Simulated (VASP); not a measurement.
# Ir (I4/mmm) in VASP: further runs

Runs on Ir. Level: PBEsol. Tasks: single point.

Program: VASP 6.6.1. These are calculated values, not measurements. Logs are shortened: lines on timing, memory, paths and dates and some standing lists are left out, and cuts for length are marked.

## 1. The cell of the first run

Symmetry: I4/mmm, No. 139, tetragonal system. The conventional cell has a = 2.674 Å, b = 2.674 Å, c = 3.839 Å, α = 90.00°, β = 90.00°, γ = 90.00°. Within 3.5 Å of Ir (site symmetry 4/mmm) lie 12 Ir at 2.67 to 2.69 Å.

## 2. Single point, PBEsol (strain -0.015 along x and y, +0.000 along z)

The input, INCAR:

```
ALGO = Fast ; EDIFF = 1E-6
ENCUT = 520 ; GGA = PS
ISIF = 2 ; ISMEAR = 0
LASPH = True ; LCHARG = False
LREAL = False ; LWAVE = False
NBANDS = 10 ; NELM = 80
PREC = Accurate ; SIGMA = 0.15
```

The input, KPOINTS:

```
k-points
0
Gamma
  22 22 22
```

The input, POSCAR:

```
Ir
1.0
    0.0000000000      1.8909045000      1.9197000000
    1.8909045000      0.0000000000      1.9197000000
    1.8909045000      1.8909045000      0.0000000000
Ir
1
Direct
    0.0000000000      0.0000000000      0.0000000000
```

Potentials or basis: VASP PAW PBE potentials, release 64 (Ir).

Run with:

```
$ cat potpaw_PBE.64/Ir/POTCAR > POTCAR
$ mpirun -np 1 vasp_std > vasp.out
```

OUTCAR:

```text
EDIFF = 1E-6
   ENCUT = 520
   GGA = PS
   ISIF = 2
   ISMEAR = 0
   LASPH = True
   LREAL = False
   NELM = 80
   PREC = Accurate

 ion  position               nearest neighbor table
   1  0.000  0.000  0.000-

  LATTYP: Found a body centered tetragonal cell.
 ALAT       =     2.6741427891
 C/A-ratio  =     1.4357498095

  Lattice vectors:

 A1 = (  -1.8909045000,   0.0000000000,   1.9197000000)
 A2 = (   1.8909045000,   0.0000000000,   1.9197000000)
 A3 = (   0.0000000000,   1.8909045000,  -1.9197000000)

Analysis of symmetry for initial positions (statically):
=====================================================================
 Subroutine PRICEL returns:
 Original cell was already a primitive cell.

 Routine SETGRP: Setting up the symmetry group for a
 body centered tetragonal supercell.

 Subroutine GETGRP returns: Found 16 space group operations
 (whereof 16 operations were pure point group operations)
 out of a pool of 16 trial point group operations.

The static configuration has the point symmetry D_4h.

Analysis of symmetry for dynamics (positions and initial velocities):
=====================================================================
 Subroutine PRICEL returns:
 Original cell was already a primitive cell.

 Routine SETGRP: Setting up the symmetry group for a
 body centered tetragonal supercell.

 Subroutine GETGRP returns: Found 16 space group operations
 (whereof 16 operations were pure point group operations)
 out of a pool of 16 trial point group operations.

The dynamic configuration has the point symmetry D_4h.

 Subroutine INISYM returns: Found 16 space group operations
 (whereof 16 operations are pure point group operations),
 and found     1 'primitive' translations

----------------------------------------------------------------------------------------

                                     Primitive cell

  volume of cell :      13.7279

  direct lattice vectors                    reciprocal lattice vectors
     0.000000000  1.890904500  1.919700000    -0.264423719  0.264423719  0.260457363
     1.890904500  0.000000000  1.919700000     0.264423719 -0.264423719  0.260457363
     1.890904500  1.890904500  0.000000000     0.264423719  0.264423719 -0.260457363

  length of vectors
     2.694581214  2.694581214  2.674142789     0.455716847  0.455716847  0.455716847

  position of ions in fractional coordinates (direct lattice)
     0.000000000  0.000000000  0.000000000

  ion indices of the primitive-cell ions
   primitive index   ion index
                 1           1

----------------------------------------------------------------------------------------

 KPOINTS: k-points

Automatic generation of k-mesh.
 Grid dimensions read from file:
 generate k-points for:   22   22   22

 Generating k-lattice:

  Cartesian coordinates                     Fractional coordinates (reciprocal lattice)
    -0.012019260  0.012019260  0.011838971     0.045454545  0.000000000  0.000000000
     0.012019260 -0.012019260  0.011838971     0.000000000  0.045454545  0.000000000
     0.012019260  0.012019260 -0.011838971    -0.000000000 -0.000000000  0.045454545

  Length of vectors
     0.020714402  0.020714402  0.020714402

  Shift w.r.t. Gamma in fractional coordinates (k-lattice)
     0.000000000  0.000000000  0.000000000

 Subroutine IBZKPT returns following result:
 ===========================================

 Found    834 irreducible k-points:

 Following reciprocal coordinates:
            Coordinates               Weight
  0.000000  0.000000  0.000000      1.000000
  0.045455  0.000000  0.000000      8.000000
  0.090909  0.000000  0.000000      8.000000
  0.136364  0.000000  0.000000      8.000000
  0.181818 -0.000000  0.000000      8.000000
  0.227273  0.000000  0.000000      8.000000
[... 16 lines left out ...]
  0.500000  0.045455  0.000000      8.000000
 -0.454545  0.045455  0.000000      8.000000
 [... further k-points ...]
   k-points           NKPTS =    834   k-points in BZ     NKDIM =    834   number of bands    NBANDS=     10
   number of dos      NEDOS =    301   number of ions     NIONS =      1
   total plane-waves  NPLWV =   8000
   dimension x,y,z NGX =    20 NGY =   20 NGZ =   20
   dimension x,y,z NGXF=    40 NGYF=   40 NGZF=   40
   ions per type =               1
   NGX,Y,Z   is equivalent  to a cutoff of  12.34, 12.34, 12.43 a.u.
   NGXF,Y,Z  is equivalent  to a cutoff of  24.68, 24.68, 24.87 a.u.
 SYSTEM =  unknown system
   PREC   = accura    normal or accurate (medium, high low for compatibility)
   ISTART =      0    job   : 0-new  1-cont  2-samecut
   ICHARG =      2    charge: 1-file 2-atom 10-const
   ISPIN  =      1    spin polarized calculation?
   LNONCOLLINEAR =      F non collinear calculations
   LSORBIT =      F    spin-orbit coupling
   LASPH  =      T    aspherical Exc in radial PAW
   ENCUT  =  520.0 eV  38.22 Ry    6.18 a.u.   5.01  5.01  4.97*2*pi/ulx,y,z
   NELM   =     80;   NELMIN=  2; NELMDL= -5     # of ELM steps
   EDIFF  = 0.1E-05   stopping-criterion for ELM
   LREAL  =      F    real-space projection
[... 7 lines left out ...]
   TEBEG  =    0.0;   TEEND  =   0.0 temperature during run
   PSTRESS=    0.0 pullay stress
   NELECT =       9.0000    total number of electrons
   NUPDOWN=      -1.0000    fix difference up-down
   EMIN   =  10.00;   EMAX   =-10.00  energy-range for DOS
   EFERMI =   0.00;   METHOD = LEGACY
   ISMEAR =     0;   SIGMA  =   0.15  broadening in eV -4-tet -1-fermi 0-gaus
   EFERMI_NEDOS =   21; number of points for ismear=-14 and -15
   IALGO  =     68    algorithm
   IMIX   =      4    mixing-type and parameters
     AMIX     =   0.40;   BMIX     =  1.00
     AMIX_MAG =   1.60;   BMIX_MAG =  1.00
  volume/ion in A,a.u.               =      13.73        92.64
  Fermi-wavevector in a.u.,A,eV,Ry     =   1.422181  2.687532 27.519120  2.022598
  Thomas-Fermi vector in A             =   2.542912
   LORBIT       =      0    0 simple, 1 ext, 2 COOP (PROOUT), +10 PAW based schemes
   GGA     = PS    functional components
   LHFCALC =     F    Hartree Fock is set to
   AEXX    =    0.0000 exact exchange contribution
   IVDW    =     0    specifies the selected vdW correction
   LEPSILON=     F    determine dielectric tensor
   LRPA    =     F    only Hartree local field effects (RPA)
[... 45 lines left out ...]
      6       9.6466      2.00000
      7      25.2058      0.00000
      8      30.1824      0.00000
      9      30.8494      0.00000
     10      31.1177      0.00000

 k-point     3 :       0.0909    0.0000    0.0000
  band No.  band energies     occupation
      1      -0.3666      2.00000
      2       6.4727      2.00000
      3       6.8068      2.00000
      4       6.9235      2.00000
      5       9.3096      2.00000
      6       9.5670      2.00000
      7      25.6851      0.00000
      8      29.1048      0.00000
      9      31.2511      0.00000
     10      31.5890      0.00000

 k-point     4 :       0.1364    0.0000    0.0000
  band No.  band energies     occupation
      1       0.0758      2.00000
      2       6.2985      2.00000
      3       6.9437      2.00000
      4       7.0840      2.00000
      5       9.2586      2.00000
      6       9.4845      2.00000
      7      26.3726      0.00000
      8      27.8611      0.00000
      9      31.9856      0.00000
     10      32.3413      0.00000

 k-point     5 :       0.1818   -0.0000    0.0000
  band No.  band energies     occupation
      1       0.6374      2.00000
      2       6.1374      2.00000
      3       7.0620      2.00000
      4       7.2261      2.00000
      5       9.2986      2.00000
      6       9.4746      2.00000
      7      26.4315      0.00000
      8      27.3082      0.00000
      9      32.9612      0.00000
     10      33.3249      0.00000

 k-point     6 :       0.2273    0.0000    0.0000
  band No.  band energies     occupation
      1       1.2409      2.00000
      2       6.0949      2.00000
      3       7.0865      2.00000
      4       7.2780      2.00000
      5       9.5056      2.00000
      6       9.6189      2.00000
      7      25.2597      0.00000
      8      27.7320      0.00000
      9      34.0926      0.00000
     10      34.4484      0.00000

 k-point     7 :       0.2727    0.0000    0.0000
  band No.  band energies     occupation
      1       1.7712      2.00000
      2       6.2955      2.00000
      3       7.0059      2.00000
      4       7.2170      2.00000
      5       9.8871      2.00000
      6       9.9400      2.00000
      7      24.0241      0.00000
      8      27.5051      0.00000
      9      35.0110      0.00000
     10      35.2533      0.00000

 k-point     8 :       0.3182   -0.0000    0.0000
  band No.  band energies     occupation
      1       2.1212      2.00000
      2       6.8283      2.00000
      3       6.8723      2.00000
      4       7.0849      2.00000
      5      10.3803      1.99953
      6      10.3812      1.99952
      7      22.7106      0.00000
      8      26.6786      0.00000
      9      34.1452      0.00000
     10      34.2760      0.00000

 k-point     9 :       0.3636   -0.0000    0.0000
  band No.  band energies     occupation
      1       2.2796      2.00000
      2       6.7140      2.00000
      3       6.9360      2.00000
      4       7.6845      2.00000
      5      10.8566      0.32154
      6      10.9004      0.16024
      7      21.2957      0.00000
      8      25.7759      0.00000
      9      32.7715      0.00000
     10      32.9453      0.00000
[... 118 lines left out ...]
 k-point    19 :       0.3182    0.0455    0.0000
  band No.  band energies     occupation
      1       2.1043      2.00000
      2       6.4689      2.00000
      3       6.8595      2.00000
      4       7.2212      2.00000
      5      10.0204      2.00000
      6      10.5378      1.95599
      7      23.2566      0.00000
      8      27.0701      0.00000
      9      33.5050      0.00000
     10      34.3812      0.00000

 k-point    20 :       0.3636    0.0455    0.0000
  band No.  band energies     occupation
      1       2.3230      2.00000
      2       6.6793      2.00000
      3       7.0768      2.00000
      4       7.1987      2.00000
      5      10.6285      1.75385
      6      10.9734      0.03642
      7      21.8292      0.00000
      8      26.1595      0.00000
      9      32.5275      0.00000
     10      33.4535      0.00000

 k-point    21 :       0.4091    0.0455    0.0000
  band No.  band energies     occupation
      1       2.3937      2.00000
      2       6.5344      2.00000
      3       6.9364      2.00000
      4       8.1098      2.00000
      5      11.2476      0.00000
      6      11.3609      0.00000
      7      20.3584      0.00000
      8      25.4175      0.00000
      9      31.6099      0.00000
     10      32.2197      0.00000

 k-point    22 :       0.4545    0.0455    0.0000
  band No.  band energies     occupation
      1       2.3984      2.00000
      2       6.4381      2.00000
      3       6.8283      2.00000
      4       8.9657      2.00000
      5      11.6196      0.00000
      6      11.8051      0.00000
      7      19.0718      0.00000
      8      24.9436      0.00000
      9      31.0127      0.00000
     10      31.2131      0.00000

 k-point    23 :       0.5000    0.0455    0.0000
  band No.  band energies     occupation
      1       2.3909      2.00000
      2       6.4006      2.00000
      3       6.7690      2.00000
      4       9.4620      2.00000
      5      11.6889      0.00000
      6      12.1840      0.00000
      7      18.3330      0.00000
      8      24.7340      0.00000
      9      30.5967      0.00000
     10      30.8455      0.00000

 k-point    24 :      -0.4545    0.0455    0.0000
  band No.  band energies     occupation
      1       2.3937      2.00000
      2       6.4241      2.00000
      3       6.7669      2.00000
      4       9.3669      2.00000
      5      11.5465      0.00000
      6      12.2334      0.00000
      7      18.4827      0.00000
      8      24.7768      0.00000
      9      30.4448      0.00000
     10      31.1488      0.00000

 [... further k-points ...]

------------------------ aborting loop because EDIFF is reached ----------------------------------------

  FORCE on cell =-STRESS in cart. coord.  units (eV):
  Direction    XX          YY          ZZ          XY          YZ          ZX
  --------------------------------------------------------------------------------------
  -------------------------------------------------------------------------------------
  Total        1.0856665      1.0856665      0.5502624      0.0000000     -0.0000000      0.0000000
  in kB      126.7081253    126.7081253     64.2211193      0.0000000     -0.0000000      0.0000000
  external PRESSURE =     105.8791233 kB  Pullay stress =       0.0000000 kB

 VOLUME and BASIS-vectors are now :
 -----------------------------------------------------------------------------
  energy-cutoff  :      520.00
  volume of cell :       13.73
      direct lattice vectors                 reciprocal lattice vectors
     0.000000000  1.890904500  1.919700000    -0.264423719  0.264423719  0.260457363
     1.890904500  0.000000000  1.919700000     0.264423719 -0.264423719  0.260457363
     1.890904500  1.890904500  0.000000000     0.264423719  0.264423719 -0.260457363

 POSITION                                       TOTAL-FORCE (eV/Angst)
 -----------------------------------------------------------------------------------
      0.00000      0.00000      0.00000         0.000000      0.000000      0.000000
 -----------------------------------------------------------------------------------
    total drift:                                0.000000      0.000000      0.000000

  FREE ENERGIE OF THE ION-ELECTRON SYSTEM (eV)
  ---------------------------------------------------
  free  energy   TOTEN  =        -9.8071975397 eV

  energy  without entropy=       -9.7955620627  energy(sigma->0) =       -9.80137980
```

Wall time 51 s (1 thread of Intel Xeon 6975P-C (Granite Rapids), shared host); peak memory 0.23 GiB.

Results:

```yaml
Free_energy: -9.8072 eV
Pressure: 10.6 GPa
Band_gap_on_the_k_mesh: zero (an odd number of electrons rules out a gap without spin polarisation)
```

Caveat: the cell differs from its parent crystal (strain -0.015 along x and y, +0.000 along z); the stress differs along the axes, from 6 to 13 GPa; the PAW data sets were made with another functional, which shifts forces and pressure a little; spin-orbit coupling is left out, which moves the levels of the heavy elements.

## 3. Single point, PBEsol (strain +0.000 along x and y, -0.015 along z)

The input, INCAR:

```
PREC     = Accurate       # precision mode
ENCUT    = 520            # plane-wave cutoff, eV
EDIFF    = 1E-7           # SCF threshold, eV
ISMEAR   = 0              # smearing method
SIGMA    = 0.15           # smearing width, eV
LREAL    = False          # projectors in reciprocal space
LASPH    = True           # aspherical terms in the spheres
NELM     = 60             # most SCF steps
ALGO     = Normal         # electronic algorithm
ISIF     = 2              # what is computed and relaxed
LWAVE    = False          # write WAVECAR
LCHARG   = False          # write CHGCAR
GGA      = PS             # functional
NBANDS   = 10             # bands
```

The input, KPOINTS:

```
regular mesh
0
Gamma
  22 22 22
```

The input, POSCAR:

```
Ir
1.0
    0.0000000000      1.9197000000      1.8909045000
    1.9197000000      0.0000000000      1.8909045000
    1.9197000000      1.9197000000      0.0000000000
Ir
1
Direct
    0.0000000000      0.0000000000      0.0000000000
```

Potentials or basis: VASP PAW PBE potentials, release 64 (Ir).

Run with:

```
$ cat potpaw_PBE.64/Ir/POTCAR > POTCAR
$ mpirun -np 1 vasp_std > vasp.out
```

It took 32 s on 1 thread of Intel Xeon 6975P-C (Granite Rapids), shared host; peak memory 0.23 GiB.

It converged, with:

| Item | Value |
| --- | --- |
| Free energy | -9.8172 eV |
| Pressure | 4.4 GPa |
| Band gap on the k mesh | zero (an odd number of electrons rules out a gap without spin polarisation) |

Stress tensor (GPa, compression positive):
```
2.45 0.00 0.00
0.00 2.45 0.00
0.00 0.00 8.27
```

Levels at points of the mesh, in eV from the Fermi level:
```tsv
k point	band 2	band 3	band 4	band 5	band 6	band 7
(0.00, 0.00, 0.00)	-4.03	-4.03	-3.83	-1.32	-1.05	14.32
(0.50, 0.00, 0.00)	-4.18	-3.96	-0.83	0.90	1.02	7.41
(0.50, 0.50, 0.00)	-7.52	0.92	1.56	1.56	1.89	10.98
(0.50, 0.00, 0.50)	-7.50	0.94	1.44	1.57	1.64	10.56
```

Caveat: the cell differs from its parent crystal (strain +0.000 along x and y, -0.015 along z); the stress differs along the axes, from 2 to 8 GPa; the PAW data sets were made with another functional, which shifts forces and pressure a little; spin-orbit coupling is left out, which moves the levels of the heavy elements.

## 4. Single point, PBEsol (strain +0.015 along x and y, -0.030 along z)

The input, INCAR:

```
  PREC = Accurate
  ENCUT = 560
  EDIFF = 1E-6
  ISMEAR = 0
  SIGMA = 0.15
  LREAL = F
  LASPH = T
  NELM = 120
  ALGO = Normal
  ISIF = 2
  LWAVE = F
  LCHARG = F
  GGA = PS
  NBANDS = 14
  GGA_COMPAT = F
```

KPOINTS is that of step 3.

The input, POSCAR:

```
Ir
1.0
    0.0000000000      1.9484955000      1.8621090000
    1.9484955000      0.0000000000      1.8621090000
    1.9484955000      1.9484955000      0.0000000000
Ir
1
Direct
    0.0000000000      0.0000000000      0.0000000000
```

Potentials or basis: VASP PAW PBE potentials, release 64 (Ir_sv_GW).

Run with:

```
$ cat potpaw_PBE.64/Ir_sv_GW/POTCAR > POTCAR
$ mpirun -np 1 vasp_std > vasp.out
```

Run time: 2.9 min. Hardware: 1 thread of Intel Xeon Platinum 8375C at 2.90GHz (Ice Lake), shared host; peak memory 0.31 GiB.

The run converged. Its results:

```
Free energy            : -10.3784 eV
Pressure               : -3.8 GPa
Band gap on the k mesh : zero (an odd number of electrons rules out a gap without spin polarisation)
```

Stress tensor (GPa, compression positive):
```
-9.27  0.00  0.00
 0.00 -9.27  0.00
 0.00  0.00  7.25
```

Levels at points of the mesh, in eV from the Fermi level:
| k point | band 6 | band 7 | band 8 | band 9 | band 10 | band 11 |
| --- | --- | --- | --- | --- | --- | --- |
| (0.00, 0.00, 0.00) | -4.04 | -4.04 | -3.47 | -1.55 | -0.79 | 13.66 |
| (0.50, 0.00, 0.00) | -4.28 | -3.64 | -0.77 | 0.77 | 1.12 | 7.30 |
| (0.50, 0.50, 0.00) | -7.37 | 0.89 | 1.55 | 1.55 | 2.34 | 10.95 |
| (0.50, 0.00, 0.50) | -7.29 | 0.91 | 1.22 | 1.37 | 1.78 | 10.13 |

Caveat: the cell differs from its parent crystal (strain +0.015 along x and y, -0.030 along z); the stress differs along the axes, from -9 to 7 GPa; the PAW data sets were made with another functional, which shifts forces and pressure a little; spin-orbit coupling is left out, which moves the levels of the heavy elements.

## 5. The runs side by side

```tsv
potentials or basis	cell	cutoff (eV)	gap on the mesh (eV)	pressure (GPa)
VASP PAW PBE potentials, release 64 (Ir)	a = 2.695, b = 2.695, c = 2.674 Å, angles 60.3, 60.3, 59.5°, 1 atom	520	none	10.6
VASP PAW PBE potentials, release 64 (Ir)	a = 2.695, b = 2.695, c = 2.715 Å, angles 59.8, 59.8, 60.5°, 1 atom	520	none	4.4
VASP PAW PBE potentials, release 64 (Ir_sv_GW)	a = 2.695, b = 2.695, c = 2.756 Å, angles 59.3, 59.3, 61.5°, 1 atom	560	none	-3.8
```

Alike in all rows: task single point; level PBEsol; no spin polarisation; k mesh 22 × 22 × 22; smearing gaussian 0.15 eV.

Caveats: the PAW data sets were made with another functional, which shifts forces and pressure a little; spin-orbit coupling is left out, which moves the levels of the heavy elements; the stress differs along the axes, from 6 to 13 GPa (at least some runs); the stress differs along the axes, from 2 to 8 GPa (at least some runs); the stress differs along the axes, from -9 to 7 GPa (at least some runs).

Total energies depend on the potentials used, so only differences within one code and one set of settings carry meaning.
